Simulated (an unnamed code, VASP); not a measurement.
**Pd: VASP beside the unnamed code**

```
Pd
1.0
     0.00000    1.97428    1.97428
     1.97428    0.00000    1.97428
     1.97428    1.97428    0.00000
Pd
1
Direct
  0.00000 0.00000 0.00000
```

Alike in both runs: task single point; functional PBE; k mesh 8 × 8 × 8; occupations gaussian, width 0.05 eV; no spin polarisation.

|  | VASP | unnamed code |
| --- | --- | --- |
| version | VASP 6.6.1 | unnamed code |
| potentials or method | VASP PAW PBE potentials, release 64 (Pd) | scalar-relativistic, plane waves, PAW |
| plane-wave cutoff (eV) | 500 | 420 |
| valence electrons in the cell | 10 | 18 |

The unnamed code gave:

| Item | Value |
| --- | --- |
| gap on the k mesh at the Fermi level (eV) | none |
| pressure (GPa) | 0.0 |

Question: Estimate VASP's values.

Answer: gap on the k mesh at the Fermi level (eV): none; pressure (GPa): -0.3.

A gap of «none» marks a metal or a gap that the smearing closes. With one functional, cell and mesh, what is left measures potentials, basis and numerics. VASP's potentials hold 10 valence electrons a cell and the unnamed code's 18, so a difference there can come from the potentials and not from the codes.
